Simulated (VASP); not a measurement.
# Pd (Fm-3m) in VASP: a series of runs

Pd is run at these levels: LDA; tasks: relaxation of cell and atoms, single point.

All numbers are computed with VASP 6.6.1; they aren't measurements. Logs are shortened: lines on timing, memory, paths and dates and some standing lists are left out, and cuts for length are marked.

### Step 1. The cell of the first run

Symmetry: Fm-3m, No. 225, cubic system. Conventional cell: a = 3.942 Å, b = 3.942 Å, c = 3.942 Å, α = 90.00°, β = 90.00°, γ = 90.00°. Within 3.7 Å of Pd (site symmetry m-3m) lie 12 Pd at 2.79 Å.

### Step 2. Relaxation of cell and atoms, LDA

INCAR reads:

```
PREC = Accurate
ENCUT = 500
EDIFF = 1E-7
ISMEAR = 0
SIGMA = 0.1
LREAL = False
LASPH = True
NELM = 120
ALGO = Normal
ISIF = 3
LWAVE = False
LCHARG = False
GGA = CA
IBRION = 2
NSW = 70
EDIFFG = -0.005
GGA_COMPAT = False
NELMIN = 4
```

KPOINTS reads:

```
regular mesh
0
Gamma
  18 18 18
```

POSCAR reads:

```
Pd
1.0
    0.0000000000      1.9711878716      1.9711878716
    1.9711878716      0.0000000000      1.9711878716
    1.9711878716      1.9711878716      0.0000000000
Pd
1
Direct
    0.0000000000      0.0000000000      0.0000000000
```

Potentials or basis: VASP PAW LDA potentials, release 64 (Pd).

Run with:

```
$ cat potpaw_LDA.64/Pd/POTCAR > POTCAR
$ mpirun -np 1 vasp_std > vasp.out
```

OUTCAR:

```text
PREC = Accurate
   ENCUT = 500
   EDIFF = 1E-7
   ISMEAR = 0
   LREAL = False
   LASPH = True
   NELM = 120
   ISIF = 3
   GGA = CA
   IBRION = 2
   NSW = 70
   EDIFFG = -0.005
   NELMIN = 4

 ion  position               nearest neighbor table
   1  0.000  0.000  0.000-

  LATTYP: Found a face centered cubic cell.
 ALAT       =     3.9423757432

  Lattice vectors:

 A1 = (   0.0000000000,   1.9711878716,   1.9711878716)
 A2 = (   1.9711878716,   0.0000000000,   1.9711878716)
 A3 = (   1.9711878716,   1.9711878716,   0.0000000000)

Analysis of symmetry for initial positions (statically):
=====================================================================
 Subroutine PRICEL returns:
 Original cell was already a primitive cell.

 Routine SETGRP: Setting up the symmetry group for a
 face centered cubic supercell.

 Subroutine GETGRP returns: Found 48 space group operations
 (whereof 48 operations were pure point group operations)
 out of a pool of 48 trial point group operations.

The static configuration has the point symmetry O_h .

Analysis of symmetry for dynamics (positions and initial velocities):
=====================================================================
 Subroutine PRICEL returns:
 Original cell was already a primitive cell.

 Routine SETGRP: Setting up the symmetry group for a
 face centered cubic supercell.

 Subroutine GETGRP returns: Found 48 space group operations
 (whereof 48 operations were pure point group operations)
 out of a pool of 48 trial point group operations.

The dynamic configuration has the point symmetry O_h .

 Subroutine INISYM returns: Found 48 space group operations
 (whereof 48 operations are pure point group operations),
 and found     1 'primitive' translations

----------------------------------------------------------------------------------------

                                     Primitive cell

  volume of cell :      15.3184

  direct lattice vectors                    reciprocal lattice vectors
     0.000000000  1.971187872  1.971187872    -0.253654158  0.253654158  0.253654158
     1.971187872  0.000000000  1.971187872     0.253654158 -0.253654158  0.253654158
     1.971187872  1.971187872  0.000000000     0.253654158  0.253654158 -0.253654158

  length of vectors
     2.787680622  2.787680622  2.787680622     0.439341889  0.439341889  0.439341889

  position of ions in fractional coordinates (direct lattice)
     0.000000000  0.000000000  0.000000000

  ion indices of the primitive-cell ions
   primitive index   ion index
                 1           1

----------------------------------------------------------------------------------------

 KPOINTS: regular mesh

Automatic generation of k-mesh.
 Grid dimensions read from file:
 generate k-points for:   18   18   18

 Generating k-lattice:

  Cartesian coordinates                     Fractional coordinates (reciprocal lattice)
    -0.014091898  0.014091898  0.014091898     0.055555556  0.000000000  0.000000000
     0.014091898 -0.014091898  0.014091898     0.000000000  0.055555556  0.000000000
     0.014091898  0.014091898 -0.014091898     0.000000000  0.000000000  0.055555556

  Length of vectors
     0.024407883  0.024407883  0.024407883

  Shift w.r.t. Gamma in fractional coordinates (k-lattice)
     0.000000000  0.000000000  0.000000000

 Subroutine IBZKPT returns following result:
 ===========================================

 Found    195 irreducible k-points:

 Following reciprocal coordinates:
            Coordinates               Weight
  0.000000  0.000000  0.000000      1.000000
  0.055556  0.000000  0.000000      8.000000
  0.111111  0.000000  0.000000      8.000000
  0.166667  0.000000  0.000000      8.000000
  0.222222  0.000000  0.000000      8.000000
  0.277778  0.000000  0.000000      8.000000
[... 16 lines left out ...]
 -0.277778  0.055556  0.000000     24.000000
 -0.222222  0.055556  0.000000     24.000000
 [... further k-points ...]
   k-points           NKPTS =    195   k-points in BZ     NKDIM =    195   number of bands    NBANDS=      9
   number of dos      NEDOS =    301   number of ions     NIONS =      1
   total plane-waves  NPLWV =   8000
   dimension x,y,z NGX =    20 NGY =   20 NGZ =   20
   dimension x,y,z NGXF=    40 NGYF=   40 NGZF=   40
   ions per type =               1
   NGX,Y,Z   is equivalent  to a cutoff of  11.93, 11.93, 11.93 a.u.
   NGXF,Y,Z  is equivalent  to a cutoff of  23.85, 23.85, 23.85 a.u.
 SYSTEM =  unknown system
   PREC   = accura    normal or accurate (medium, high low for compatibility)
   ISTART =      0    job   : 0-new  1-cont  2-samecut
   ICHARG =      2    charge: 1-file 2-atom 10-const
   ISPIN  =      1    spin polarized calculation?
   LNONCOLLINEAR =      F non collinear calculations
   LSORBIT =      F    spin-orbit coupling
   LASPH  =      T    aspherical Exc in radial PAW
   ENCUT  =  500.0 eV  36.75 Ry    6.06 a.u.   5.08  5.08  5.08*2*pi/ulx,y,z
   NELM   =    120;   NELMIN=  4; NELMDL= -5     # of ELM steps
   EDIFF  = 0.1E-06   stopping-criterion for ELM
   LREAL  =      F    real-space projection
   EDIFFG = -.5E-02   stopping-criterion for IOM
   NSW    =     70    number of steps for IOM
   IBRION =      2    ionic relax: 0-MD 1-quasi-New 2-CG
   NFREE  =      1    steps in history (QN), initial steepest desc. (CG)
   ISIF   =      3    stress and relaxation
   ISYM   =      2    0-nonsym 1-usesym 2-fastsym
   POTIM  = 0.5000    time-step for ionic-motion
   TEBEG  =    0.0;   TEEND  =   0.0 temperature during run
   PSTRESS=    0.0 pullay stress
   NELECT =      10.0000    total number of electrons
   NUPDOWN=      -1.0000    fix difference up-down
   EMIN   =  10.00;   EMAX   =-10.00  energy-range for DOS
   EFERMI =   0.00;   METHOD = LEGACY
   ISMEAR =     0;   SIGMA  =   0.10  broadening in eV -4-tet -1-fermi 0-gaus
   EFERMI_NEDOS =   21; number of points for ismear=-14 and -15
   IALGO  =     38    algorithm
   IMIX   =      4    mixing-type and parameters
     AMIX     =   0.40;   BMIX     =  1.00
     AMIX_MAG =   1.60;   BMIX_MAG =  1.00
  volume/ion in A,a.u.               =      15.32       103.37
  Fermi-wavevector in a.u.,A,eV,Ry     =   1.420158  2.683710 27.440912  2.016850
  Thomas-Fermi vector in A             =   2.541103
   LORBIT       =      0    0 simple, 1 ext, 2 COOP (PROOUT), +10 PAW based schemes
   GGA     = CA    functional components
   LHFCALC =     F    Hartree Fock is set to
   AEXX    =    0.0000 exact exchange contribution
   IVDW    =     0    specifies the selected vdW correction
   LEPSILON=     F    determine dielectric tensor
   LRPA    =     F    only Hartree local field effects (RPA)
 conjugate gradient relaxation of ions
 non-spin polarized calculation
 Gauss-broadening in eV      SIGMA  =   0.10
  energy-cutoff  :      500.00
  volume of cell :       15.32
 maximum number of plane-waves:       397
   NGX = 11   NGY = 11   NGZ = 11

--------------------------------------- Ionic step        1  -------------------------------------------

 number of electron      10.0000000 magnetization

 number of electron       9.9999995 magnetization

 Free energy of the ion-electron system (eV)
  ---------------------------------------------------
  ext. energy  EPLUGINS =         0.00000000
  ---------------------------------------------------
  free energy    TOTEN  =        -6.44765399 eV

  energy without entropy =       -6.43530173  energy(sigma->0) =       -6.44147786

 E-fermi :   8.9546     XC(G=0): -13.2875

 val. band max:        8.9532340167   @ k =   0.5000   0.1111   0.0000
 cond. band min:       8.9563227051   @ k =   0.4444   0.1667   0.0000
 fundamental gap:      0.0030886884
 Fermi energy:         8.9545553892

 k-point     1 :       0.0000    0.0000    0.0000
  band No.  band energies     occupation
      1       2.0097      2.00000
      2       6.2531      2.00000
      3       6.2531      2.00000
      4       6.2531      2.00000
      5       7.8023      2.00000
      6       7.8023      2.00000
      7      26.0693      0.00000
      8      30.5698      0.00000
      9      30.5698      0.00000
[... 265 lines left out ...]
 k-point    24 :      -0.2222    0.0556    0.0000
  band No.  band energies     occupation
      1       3.6902      2.00000
      2       6.0382      2.00000
      3       6.5691      2.00000
      4       6.6010      2.00000
      5       7.6874      2.00000
      6       8.1838      2.00000
      7      23.5038      0.00000
      8      27.0226      0.00000
      9      30.5844      0.00000

 [... further k-points ...]
[... 5 lines left out ...]
  --------------------------------------------------------------------------------------
  -------------------------------------------------------------------------------------
  Total       -1.3724126     -1.3724126     -1.3724126      0.0000000      0.0000000      0.0000000
  in kB     -143.5427363   -143.5427363   -143.5427363      0.0000000      0.0000000      0.0000000
  external PRESSURE =    -143.5427363 kB  Pullay stress =       0.0000000 kB
[... 195 lines left out ...]
  energy  without entropy=       -6.4930329009  energy(sigma->0) =       -6.49857175

--------------------------------------- Ionic step        7  -------------------------------------------

 number of electron      10.0000005 magnetization

 Free energy of the ion-electron system (eV)
  ---------------------------------------------------
  ext. energy  EPLUGINS =         0.00000000
  ---------------------------------------------------
  free energy    TOTEN  =        -6.50413032 eV

  energy without entropy =       -6.49307623  energy(sigma->0) =       -6.49860327

 E-fermi :  10.3136     XC(G=0): -13.7679

 val. band max:       10.3116890803   @ k =  -0.4444   0.3889   0.1111
 cond. band min:      10.3172309256   @ k =   0.5000   0.1111   0.0000
 fundamental gap:      0.0055418453
 Fermi energy:        10.3135758401

 k-point     1 :       0.0000    0.0000    0.0000
  band No.  band energies     occupation
      1       2.7487      2.00000
      2       7.2442      2.00000
      3       7.2442      2.00000
      4       7.2442      2.00000
      5       9.0039      2.00000
      6       9.0039      2.00000
      7      27.4457      0.00000
      8      32.4016      0.00000
      9      32.4016      0.00000
[... 265 lines left out ...]
 k-point    24 :      -0.2222    0.0556    0.0000
  band No.  band energies     occupation
      1       4.5110      2.00000
      2       6.9987      2.00000
      3       7.5958      2.00000
      4       7.6330      2.00000
      5       8.8635      2.00000
      6       9.4314      2.00000
      7      25.5163      0.00000
      8      28.6482      0.00000
      9      32.8872      0.00000

 [... further k-points ...]
[... 5 lines left out ...]
  --------------------------------------------------------------------------------------
  -------------------------------------------------------------------------------------
  Total       -0.0004058     -0.0004058     -0.0004058      0.0000000      0.0000000      0.0000000
  in kB       -0.0459132     -0.0459132     -0.0459132      0.0000000      0.0000000      0.0000000
  external PRESSURE =      -0.0459132 kB  Pullay stress =       0.0000000 kB
[... 16 lines left out ...]
  FREE ENERGIE OF THE ION-ELECTRON SYSTEM (eV)
  ---------------------------------------------------
  free  energy   TOTEN  =        -6.5041303151 eV

  energy  without entropy=       -6.4930762294  energy(sigma->0) =       -6.49860327

 reached required accuracy - stopping structural energy minimisation
```

Run time: 2 min. Hardware: 1 thread of Intel Xeon (Emerald Rapids), shared host; peak memory 0.15 GiB.

What came out:

| Property | Result |
| --- | --- |
| Free energy | -6.5041 eV |
| Relaxed volume | 14.16 Å³/atom |
| Relaxed cell | a = 2.716 Å, b = 2.716 Å, c = 2.716 Å, α = 60.00°, β = 60.00°, γ = 60.00° |
| Space group after relaxing (to 0.1 Å) | Fm-3m (No. 225) |
| Energy gained by relaxing | 56.5 meV/atom |
| Ionic steps | 7 |
| Pressure after relaxing | 0.0 GPa |
| Band gap on the k mesh | zero (bands 5 and 6 overlap by 1.70 eV) |

Step by step:
```tsv
step	energy change (eV)	largest force (eV/Å)	pressure (GPa)	volume (Å³)
1	0.0000	0.0000	-14.35	15.32
2	0.1297	0.0000	40.41	12.47
3	-0.0564	0.0000	-0.64	14.20
4	-0.0565	0.0000	-0.15	14.17
5	-0.0565	0.0000	0.21	14.15
6	-0.0565	0.0000	-0.30	14.18
7	-0.0565	0.0000	0.00	14.16
```

Final structure:
```
Pd
1.0
     0.00000    1.92020    1.92020
     1.92020    0.00000    1.92020
     1.92020    1.92020    0.00000
Pd
1
Direct
  0.00000 0.00000 0.00000
```

Levels at points of the mesh, in eV from the Fermi level:
| k point | band 2 | band 3 | band 4 | band 5 | band 6 | band 7 | band 8 | band 9 |
| --- | --- | --- | --- | --- | --- | --- | --- | --- |
| (0.00, 0.00, 0.00) | -3.07 | -3.07 | -3.07 | -1.31 | -1.31 | 17.13 | 22.09 | 22.09 |
| (0.50, 0.00, 0.00) | -3.11 | -3.11 | -0.02 | -0.02 | 0.85 | 7.58 | 16.52 | 21.31 |
| (0.50, 0.50, 0.00) | -5.50 | -0.04 | 0.32 | 0.32 | 3.24 | 11.15 | 13.28 | 13.28 |

### Step 3. Single point, LDA

This run uses another cell than the first one, of 14.14 Å³/atom.

INCAR reads:

```
SYSTEM = Pd
PREC = Accurate ; ENCUT = 500
EDIFF = 1E-6 ; ISMEAR = 0
SIGMA = 0.1 ; LREAL = .False.
LASPH = .True. ; NELM = 120
ALGO = Normal ; ISIF = 2
LWAVE = .False. ; LCHARG = .False.
GGA = CA ; NBANDS = 11
GGA_COMPAT = .False.
```

KPOINTS reads:

```
Automatic mesh
0
Gamma
  18 18 18
  0 0 0
```

POSCAR reads:

```
Pd
1.0
    0.0000000000      1.9194202420      1.9194202420
    1.9194202420      0.0000000000      1.9194202420
    1.9194202420      1.9194202420      0.0000000000
Pd
1
Direct
    0.0000000000      0.0000000000      0.0000000000
```

Potentials or basis: VASP PAW LDA potentials, release 64 (Pd).

Run with:

```
$ cat potpaw_LDA.64/Pd/POTCAR > POTCAR
$ mpirun -np 1 vasp_std > vasp.out
```

OUTCAR:

```text
SYSTEM = Pd
   PREC = Accurate
   ENCUT = 500
   EDIFF = 1E-6
   ISMEAR = 0
   LREAL = .False.
   LASPH = .True.
   NELM = 120
   ISIF = 2
   GGA = CA

 ion  position               nearest neighbor table
   1  0.000  0.000  0.000-

  LATTYP: Found a face centered cubic cell.
 ALAT       =     3.8388404840

  Lattice vectors:

 A1 = (   0.0000000000,   1.9194202420,   1.9194202420)
 A2 = (   1.9194202420,   0.0000000000,   1.9194202420)
 A3 = (   1.9194202420,   1.9194202420,   0.0000000000)

Analysis of symmetry for initial positions (statically):
=====================================================================
 Subroutine PRICEL returns:
 Original cell was already a primitive cell.

 Routine SETGRP: Setting up the symmetry group for a
 face centered cubic supercell.

 Subroutine GETGRP returns: Found 48 space group operations
 (whereof 48 operations were pure point group operations)
 out of a pool of 48 trial point group operations.

The static configuration has the point symmetry O_h .

Analysis of symmetry for dynamics (positions and initial velocities):
=====================================================================
 Subroutine PRICEL returns:
[... 158 lines left out ...]
 cond. band min:      10.3394831041   @ k =   0.5000   0.1111   0.0000
 fundamental gap:      0.0055839052
 Fermi energy:        10.3357435256

 k-point     1 :       0.0000    0.0000    0.0000
  band No.  band energies     occupation
      1       2.7610      2.00000
      2       7.2603      2.00000
      3       7.2603      2.00000
      4       7.2603      2.00000
      5       9.0236      2.00000
      6       9.0236      2.00000
      7      27.4675      0.00000
      8      32.4307      0.00000
      9      32.4307      0.00000
     10      32.4307      0.00000
     11      35.9499      0.00000
[... 309 lines left out ...]
 k-point    24 :      -0.2222    0.0556    0.0000
  band No.  band energies     occupation
      1       4.5245      2.00000
      2       7.0144      2.00000
      3       7.6125      2.00000
      4       7.6497      2.00000
      5       8.8826      2.00000
      6       9.4517      2.00000
      7      25.5484      0.00000
      8      28.6741      0.00000
      9      32.9241      0.00000
     10      35.1888      0.00000
     11      35.6911      0.00000

 [... further k-points ...]
[... 5 lines left out ...]
  --------------------------------------------------------------------------------------
  -------------------------------------------------------------------------------------
  Total        0.0313021      0.0313021      0.0313021     -0.0000000      0.0000000     -0.0000000
  in kB        3.5460416      3.5460416      3.5460416     -0.0000000      0.0000000     -0.0000000
  external PRESSURE =       3.5460416 kB  Pullay stress =       0.0000000 kB

 VOLUME and BASIS-vectors are now :
 -----------------------------------------------------------------------------
  energy-cutoff  :      500.00
  volume of cell :       14.14
      direct lattice vectors                 reciprocal lattice vectors
     0.000000000  1.919420242  1.919420242    -0.260495325  0.260495325  0.260495325
     1.919420242  0.000000000  1.919420242     0.260495325 -0.260495325  0.260495325
     1.919420242  1.919420242  0.000000000     0.260495325  0.260495325 -0.260495325

 POSITION                                       TOTAL-FORCE (eV/Angst)
 -----------------------------------------------------------------------------------
      0.00000      0.00000      0.00000        -0.000000     -0.000000     -0.000000
 -----------------------------------------------------------------------------------
    total drift:                                0.000000      0.000000      0.000000

  FREE ENERGIE OF THE ION-ELECTRON SYSTEM (eV)
  ---------------------------------------------------
  free  energy   TOTEN  =        -6.5035350878 eV

  energy  without entropy=       -6.4925010085  energy(sigma->0) =       -6.49801805
```

Wall time 22 s (1 thread of Intel Xeon 8481C, shared host); peak memory 0.14 GiB.

Results:

```
Free energy            : -6.5035 eV
Pressure               : 0.4 GPa
Band gap on the k mesh : zero (bands 5 and 6 overlap by 1.71 eV)
```
